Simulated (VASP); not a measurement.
# ZnS (P6_3mc) in VASP: elastic constants with PBEsol

Aim: the elastic constants of ZnS with PBEsol.

All numbers are computed with VASP 6.6.1; they aren't measurements. Logs are shortened: lines on timing, memory, paths and dates and some standing lists are left out, and cuts for length are marked.

### Step 1. The cell of the first run

The structure is hexagonal, space group P6_3mc (No. 186). Conventional cell: a = 3.685 Å, b = 3.685 Å, c = 6.065 Å, α = 90.00°, β = 90.00°, γ = 120.00°. Within 3.0 Å of Zn (site symmetry 3m) lie 4 S at 2.26 Å. Within 3.0 Å of S (site symmetry 3m) lie 4 Zn at 2.26 Å.

### Step 2. Elastic constants, PBEsol

Contents of INCAR:

```
SYSTEM = ZnS
PREC = Accurate
ENCUT = 600
EDIFF = 1E-8
ISMEAR = 0
SIGMA = 0.01
LREAL = .False.
LASPH = .True.
NELM = 80
ALGO = Normal
ISIF = 3
LWAVE = .False.
LCHARG = .False.
GGA = PS
IBRION = 6
NFREE = 2
POTIM = 0.015
NSW = 1
```

Contents of KPOINTS:

```
Automatic mesh
0
Gamma
  6 6 4
  0 0 0
```

Contents of POSCAR:

```
ZnS
1.0
    3.6849134339      0.0000000000      0.0000000000
   -1.8424567170      3.1912286445      0.0000000000
    0.0000000000      0.0000000000      6.0654242723
Zn S
2 2
Direct
    0.3333333333      0.6666666667      0.0059623748
    0.6666666667      0.3333333333      0.5059623748
    0.3333333333      0.6666666667      0.3790376252
    0.6666666667      0.3333333333      0.8790376252
```

Potentials or basis: VASP PAW PBE potentials, release 64 (Zn, S).

The run is started by

```console
cat potpaw_PBE.64/Zn/POTCAR potpaw_PBE.64/S/POTCAR > POTCAR
mpirun -np 1 vasp_std > vasp.out
```

OUTCAR:

```text
SYSTEM = ZnS
   PREC = Accurate
   ENCUT = 600
   EDIFF = 1E-8
   ISMEAR = 0
   LREAL = .False.
   LASPH = .True.
   NELM = 80
   ISIF = 3
   GGA = PS
   IBRION = 6
   NFREE = 2
   POTIM = 0.015
   NSW = 1

 ion  position               nearest neighbor table
   1  0.333  0.667  0.006-   4 2.26   4 2.26   4 2.26   3 2.26
   2  0.667  0.333  0.506-   3 2.26   3 2.26   3 2.26   4 2.26
   3  0.333  0.667  0.379-   2 2.26   2 2.26   2 2.26   1 2.26
   4  0.667  0.333  0.879-   1 2.26   1 2.26   1 2.26   2 2.26

  LATTYP: Found a hexagonal cell.
 ALAT       =     3.6849134339
 C/A-ratio  =     1.6460154034

  Lattice vectors:

 A1 = (   3.6849134339,   0.0000000000,   0.0000000000)
 A2 = (  -1.8424567170,   3.1912286445,   0.0000000000)
 A3 = (   0.0000000000,   0.0000000000,   6.0654242723)

Analysis of symmetry for initial positions (statically):
=====================================================================
 Subroutine PRICEL returns:
 Original cell was already a primitive cell.

 Routine SETGRP: Setting up the symmetry group for a
 hexagonal supercell.

 Subroutine GETGRP returns: Found 12 space group operations
 (whereof  6 operations were pure point group operations)
 out of a pool of 24 trial point group operations.

The static configuration has the point symmetry C_3v.
 The point group associated with its full space group is C_6v.

Analysis of symmetry for dynamics (positions and initial velocities):
=====================================================================
 Subroutine PRICEL returns:
 Original cell was already a primitive cell.

 Routine SETGRP: Setting up the symmetry group for a
 hexagonal supercell.

 Subroutine GETGRP returns: Found 12 space group operations
 (whereof  6 operations were pure point group operations)
 out of a pool of 24 trial point group operations.

The dynamic configuration has the point symmetry C_3v.
 The point group associated with its full space group is C_6v.

 Subroutine INISYM returns: Found 12 space group operations
 (whereof  6 operations are pure point group operations),
 and found     1 'primitive' translations

----------------------------------------------------------------------------------------

                                     Primitive cell

  volume of cell :      71.3258

  direct lattice vectors                    reciprocal lattice vectors
     3.684913434  0.000000000  0.000000000     0.271376796  0.156679466  0.000000000
    -1.842456717  3.191228645  0.000000000     0.000000000  0.313358932  0.000000000
     0.000000000  0.000000000  6.065424272     0.000000000  0.000000000  0.164868928

  length of vectors
     3.684913434  3.684913434  6.065424272     0.313358932  0.313358932  0.164868928

  position of ions in fractional coordinates (direct lattice)
     0.333333333  0.666666667  0.005962375
     0.666666667  0.333333333  0.505962375
     0.333333333  0.666666667  0.379037625
     0.666666667  0.333333333  0.879037625

  ion indices of the primitive-cell ions
   primitive index   ion index
                 1           1
                 2           2
[... 93 lines left out ...]
  Thomas-Fermi vector in A             =   2.434449
   LORBIT       =      0    0 simple, 1 ext, 2 COOP (PROOUT), +10 PAW based schemes
   GGA     = PS    functional components
   LHFCALC =     F    Hartree Fock is set to
   AEXX    =    0.0000 exact exchange contribution
   IVDW    =     0    specifies the selected vdW correction
   LEPSILON=     F    determine dielectric tensor
   LRPA    =     F    only Hartree local field effects (RPA)
 finite differences with symmetry
 non-spin polarized calculation
 Gauss-broadening in eV      SIGMA  =   0.01
  energy-cutoff  :      600.00
  volume of cell :       71.33
 maximum number of plane-waves:      2412
 NGX is ok and might be reduce to    30

--------------------------------------- Ionic step        1  -------------------------------------------

 number of electron      35.9999976 magnetization

 Free energy of the ion-electron system (eV)
  ---------------------------------------------------
  ext. energy  EPLUGINS =         0.00000000
  ---------------------------------------------------
  free energy    TOTEN  =       -15.04089399 eV

  energy without entropy =      -15.04089399  energy(sigma->0) =      -15.04089399

------------------------ aborting loop because EDIFF is reached ----------------------------------------

  FORCE on cell =-STRESS in cart. coord.  units (eV):
  Direction    XX          YY          ZZ          XY          YZ          ZX
  --------------------------------------------------------------------------------------
  -------------------------------------------------------------------------------------
  Total        3.2212991      3.2212991      3.2363851     -0.0000000      0.0000000      0.0000000
  in kB       72.3594470     72.3594470     72.6983197     -0.0000000      0.0000000      0.0000000
  external PRESSURE =      72.4724046 kB  Pullay stress =       0.0000000 kB
[... 95 lines left out ...]
  FREE ENERGIE OF THE ION-ELECTRON SYSTEM (eV)
  ---------------------------------------------------
  free  energy   TOTEN  =       -14.9816399436 eV

  energy  without entropy=      -14.9816399436  energy(sigma->0) =      -14.98163994

[... ionic steps 4 to 18 ...]

--------------------------------------- Ionic step       19  -------------------------------------------

 number of electron      35.9999977 magnetization

------------------------ aborting loop because EDIFF is reached ----------------------------------------
[... 71 lines left out ...]
--------------------------------------- Ionic step       21  -------------------------------------------

 number of electron      35.9999976 magnetization

 Free energy of the ion-electron system (eV)
  ---------------------------------------------------
  ext. energy  EPLUGINS =         0.00000000
  ---------------------------------------------------
  free energy    TOTEN  =       -15.03951983 eV

  energy without entropy =      -15.03951983  energy(sigma->0) =      -15.03951983

 E-fermi :   3.1260     XC(G=0): -10.3249

 val. band max:        3.0475509503   @ k =   0.0000   0.0000   0.0000
 cond. band min:       5.5394919490   @ k =   0.0000   0.0000   0.0000
 fundamental gap:      2.4919409987
 Fermi energy:         3.1259516339

 k-point     1 :       0.0000    0.0000    0.0000
  band No.  band energies     occupation
      1     -10.9109      2.00000
      2      -9.7631      2.00000
      3      -3.8279      2.00000
      4      -3.7876      2.00000
      5      -3.7876      2.00000
      6      -3.6821      2.00000
[... 620 lines left out ...]
  FREE ENERGIE OF THE ION-ELECTRON SYSTEM (eV)
  ---------------------------------------------------
  free  energy   TOTEN  =       -15.0395198326 eV

  energy  without entropy=      -15.0395198326  energy(sigma->0) =      -15.03951983

 INTERNAL STRAIN TENSORS FROM STRAINED CELLS
 ============================================

 INTERNAL STRAIN TENSOR FOR ION    1 for displacements in x,y,z  (eV/Angst):
          X           Y           Z          XY          YZ          ZX
  --------------------------------------------------------------------------------
  x     0.00000    -0.00000    -0.00000    -7.59108     0.00000    -5.70297
  y    -7.60874     7.62903     0.00000     0.00015    -5.70141    -0.00005
  z    -5.66558    -5.66971    10.48377    -0.00278    -0.00335    -0.00004

 INTERNAL STRAIN TENSORS FROM DISPLACED ATOMS
 ============================================

 INTERNAL STRAIN TENSOR FOR ION    1 for displacements in x,y,z  (eV/Angst):
          X           Y           Z          XY          YZ          ZX
  --------------------------------------------------------------------------------
  x     0.00000    -0.00000    -0.00000    -7.59681     0.00000    -5.70814
  y    -7.59681     7.59681     0.00000    -0.00000    -5.70814     0.00000
  z    -5.62533    -5.62533    10.43371     0.00000     0.00000    -0.00000

 INTERNAL STRAIN TENSOR FOR ION    4 for displacements in x,y,z  (eV/Angst):
          X           Y           Z          XY          YZ          ZX
  --------------------------------------------------------------------------------
  x    -0.00000     0.00000     0.00000     9.15493    -0.00000     5.70768
  y     9.15493    -9.15493    -0.00000     0.00000     5.70768    -0.00000
  z     5.65970     5.65970   -10.43269    -0.00000    -0.00000     0.00000

 Eigenvectors and eigenvalues of the dynamical matrix
 ----------------------------------------------------

   1 f  =   11.289584 THz    70.934549 2PiTHz  376.579993 cm-1    46.689948 meV
             X         Y         Z           dx          dy          dz
     -0.000000  2.127486  0.036164    -0.000000    0.000000    0.174914
      1.842457  1.063743  3.068876     0.000000   -0.000000   -0.174914
     -0.000000  2.127486  2.299024    -0.000000    0.000000   -0.685131
      1.842457  1.063743  5.331736     0.000000   -0.000000    0.685131
[... 71 lines left out ...]
  12 f/i=    0.008753 THz     0.054999 2PiTHz    0.291983 cm-1     0.036201 meV
             X         Y         Z           dx          dy          dz
     -0.000000  2.127486  0.036164    -0.000000    0.000000    0.579582
      1.842457  1.063743  3.068876    -0.000000    0.000000    0.579582
     -0.000000  2.127486  2.299024    -0.000000    0.000000    0.405073
      1.842457  1.063743  5.331736    -0.000000    0.000000    0.405073

--------------------------------------------------------------------------------------------------------

 ELASTIC MODULI CONTR FROM IONIC RELAXATION (kBar)
 Direction    XX          YY          ZZ          XY          YZ          ZX
 --------------------------------------------------------------------------------
 XX        -585.3421    227.9673    330.3979      0.0000     -0.0000     -0.0000
 YY         227.9673   -585.3421    330.3979      0.0000      0.0000      0.0000
 ZZ         330.3979    330.3979   -610.9146     -0.0000     -0.0000      0.0000
 XY           0.0000      0.0000     -0.0000   -406.6547     -0.0000      0.0000
 YZ           0.0000      0.0000     -0.0000     -0.0000   -182.1049      0.0000
 ZX          -0.0000      0.0000      0.0000     -0.0000      0.0000   -182.1048
 --------------------------------------------------------------------------------

 TOTAL ELASTIC MODULI (kBar)
 Direction    XX          YY          ZZ          XY          YZ          ZX
 --------------------------------------------------------------------------------
 XX        1464.3245    846.2837    695.9385     -0.0000     -0.0000     -0.0000
 YY         846.2837   1464.3245    695.9385     -0.0000      0.0000      0.0000
 ZZ         695.9385    695.9385   1786.4509     -0.0000     -0.0000      0.0000
 XY          -0.0000     -0.0000     -0.0000    309.0204     -0.0000      0.0000
 YZ           0.0000      0.0000     -0.0000     -0.0000    260.4459     -0.0000
 ZX          -0.0000      0.0000      0.0000     -0.0000     -0.0000    260.4459
 --------------------------------------------------------------------------------
```

Wall time 11 min (1 thread of Intel Xeon 6975P-C (Granite Rapids), shared host); peak memory 0.37 GiB.

What came out:

| Item | Value |
| --- | --- |
| Voigt bulk modulus | 109 GPa |
| Highest phonon frequency at Γ, LO-TO splitting left out | 377 cm⁻¹ |

Phonon frequencies in cm⁻¹ (negative: imaginary):
| q point | frequencies |
| --- | --- |
| (0.000, 0.000, 0.000) | 0 0 0 56 56 208 318 319 319 328 328 377 |

Elastic tensor in Voigt notation (GPa, in the Cartesian axes of the cell as first typed):
```
154  92  77   0   0   0
 92 154  77   0   0   0
 77  77 186   0   0   0
  0   0   0  26   0   0
  0   0   0   0  26   0
  0   0   0   0   0  31
```

Clamped-ion elastic tensor (GPa):
```
212  69  44   0   0   0
 69 212  44   0   0   0
 44  44 247   0   0   0
  0   0   0  44   0   0
  0   0   0   0  44   0
  0   0   0   0   0  72
```

On the elastic constants: the cell is under a pressure of 7.2 GPa, the mean of the first three numbers on OUTCAR's first "in kB" line. By the convention of its IBRION = 6 tables, VASP leaves the pressure out of the nine constants of the upper-left block (C11, C12, …, C33). The slopes of stress against strain, which give the moduli and decide stability, include it. So 7.2 GPa was added to those nine, and the others, such as C44, are unchanged. That makes C11 154 GPa in place of 146, and the Voigt bulk modulus 109 GPa in place of 102. The table in the OUTCAR excerpt is as VASP printed it.

Caveat: the cell is under stress, which shifts elastic constants; the PAW data sets were made with another functional, which shifts forces and pressure a little.
